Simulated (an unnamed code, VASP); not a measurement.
One calculation of GaH, two programs

```
CELL_PARAMETERS angstrom
3.14290 0.00000 0.00000
0.00000 3.14290 0.00000
0.00000 0.00000 2.58037
ATOMIC_POSITIONS crystal
Ga 0.50000 0.50000 0.50000
H 0.50000 0.50000 0.00000
```

Alike in both runs: task relaxation of cell and atoms; functional PBE; k mesh 4 × 4 × 5; occupations gaussian, width 0.15 eV; no spin polarisation.

```csv
,VASP,unnamed code
version,VASP 6.6.1,unnamed code
potentials or method,"VASP PAW PBE potentials, release 64 (Ga_d, H)","scalar-relativistic, plane waves, PAW"
plane-wave cutoff (eV),600,420
valence electrons in the cell,14,14
```

|  | VASP | unnamed code | unnamed code less VASP |
| --- | --- | --- | --- |
| gap on the k mesh at the Fermi level, each at its own relaxed structure (eV) | none | none | - |
| relaxed volume (Å³/atom) | 12.34 | 12.50 | +0.168 |
| relaxed length of the cell vector where the two differ most in proportion (Å) | 3.547 | 3.567 | +0.0194 |

A gap of «none» marks a metal or a gap that the smearing closes.

The k mesh is coarse, so the values compare programs but aren't converged.

Cost of the runs:

- unnamed code: 8.4 s of wall time on 1 thread of an Arm Neoverse V1, started by `dft run input.yaml --threads 1 --pin off --max-ram 2560MiB --backend cpu --events-out ev --progress --plain --runs-dir out`.

Each run was timed once on a shared host, so it is rough. The unnamed code's time covers its whole relaxation, of 13 steps. The unnamed code was a development build. These times show the scale of the cost.
